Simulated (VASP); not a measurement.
Here is a VASP 6.6.1 calculation.

The input INCAR:

```
PREC = Accurate ; ENCUT = 500
EDIFF = 1E-7 ; ISMEAR = 0
SIGMA = 0.1 ; LREAL = F
LASPH = T ; NELM = 120
ALGO = Normal ; ISIF = 3
LWAVE = F ; LCHARG = F
IBRION = 2 ; NSW = 100
EDIFFG = -0.002 ; GGA_COMPAT = F
NELMIN = 4
```

File KPOINTS:

```
Automatic mesh
0
Gamma
  14 14 14
```

File POSCAR:

```
Ag
1.0
    0.0000000000      2.0046159241      2.0046159241
    2.0046159241      0.0000000000      2.0046159241
    2.0046159241      2.0046159241      0.0000000000
Ag
1
Direct
    0.0000000000      0.0000000000      0.0000000000
```

Potentials or basis: VASP PAW LDA potentials, release 64 (Ag).

The run is started by

```sh
$ cat potpaw_LDA.64/Ag/POTCAR > POTCAR
$ mpirun -np 1 vasp_std > vasp.out
```

(1) Estimate the band gap on the k mesh.

(2) Predict the relaxed volume.

(3) What does it give for the space group after relaxing (to 0.1 Å)?

(4) Estimate the relaxed cell.

Answers

(1) zero (an odd number of electrons rules out a gap without spin polarisation).

(2) 16.03 Å³/atom.

(3) Fm-3m (No. 225).

(4) a = 2.830 Å, b = 2.830 Å, c = 2.830 Å, α = 60.00°, β = 60.00°, γ = 60.00°.

The LDA cell relaxation behind this needed 14 s of wall time on one MPI rank of Intel Xeon 8481C. The host was shared with other jobs.
